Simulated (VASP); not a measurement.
Wanted: the native input for a VASP 6.6.1 run.

* Task: single point
* Functional: r2SCAN
* Potentials or basis: VASP PAW PBE potentials, release 64 (S, Zn)
* Cutoff: 550 eV
* k mesh: 12 × 12 × 12
* Occupations: gaussian, width 0.05 eV
* Spin: no spin polarisation
* Dipole correction: no
* Further INCAR settings: ALGO = Normal; EDIFF = 1e-06; NBANDS = 16

The system is ZnS.

```
CELL_PARAMETERS angstrom
0.00000 2.56434 2.56434
2.56434 0.00000 2.56434
2.56434 2.56434 0.00000
ATOMIC_POSITIONS crystal
S 0.00000 0.00000 0.00000
Zn 0.50000 0.50000 0.50000
```

These files were run (other wordings do the same):

POSCAR

```
ZnS
1.0
    0.0000000000      2.5643350745      2.5643350745
    2.5643350745      0.0000000000      2.5643350745
    2.5643350745      2.5643350745      0.0000000000
S Zn
1 1
Direct
    0.0000000000      0.0000000000      0.0000000000
    0.5000000000      0.5000000000      0.5000000000
```

INCAR.step1

```
SYSTEM = ZnS
ALGO = Normal ; EDIFF = 1E-5
ENCUT = 550 ; GGA = PE
GGA_COMPAT = .FALSE. ; ISMEAR = 0
LASPH = .TRUE. ; LCHARG = .FALSE.
LREAL = .FALSE. ; LWAVE = .TRUE.
NBANDS = 16 ; NELM = 120
PREC = Accurate ; SIGMA = 0.05
```

INCAR.step2

```
SYSTEM = ZnS
ALGO = Normal ; EDIFF = 1E-6
ENCUT = 550 ; GGA_COMPAT = .FALSE.
ISIF = 2 ; ISMEAR = 0
ISTART = 1 ; LASPH = .TRUE.
LCHARG = .TRUE. ; LELF = .TRUE.
LMIXTAU = .TRUE. ; LREAL = .FALSE.
LVHAR = .TRUE. ; LWAVE = .FALSE.
METAGGA = R2SCAN ; NBANDS = 16
NELM = 120 ; PREC = Accurate
SIGMA = 0.05
```

KPOINTS

```
k-points
0
G
  12 12 12
  0 0 0
```

Potentials or basis: VASP PAW PBE potentials, release 64 (S, Zn).

Launch:

```sh
$ cat potpaw_PBE.64/S/POTCAR potpaw_PBE.64/Zn/POTCAR > POTCAR
$ cp INCAR.step1 INCAR
$ mpirun -np 1 vasp_std > vasp.out
$ cp INCAR.step2 INCAR
$ mpirun -np 1 vasp_std > vasp.out
```

Results of the run:

* Pressure: -3.2 GPa
* Band gap on the k mesh: 0.15 eV (least direct gap 2.61 eV)

Caveat: the cell stands under tension; semilocal functionals underestimate gaps, and a narrow one can read as zero; the PAW data sets were made with another functional, which shifts forces and pressure a little.

Run time: 3.1 min on 1 thread of Intel Xeon 8259CL, on a shared host, peak memory 0.16 GiB.
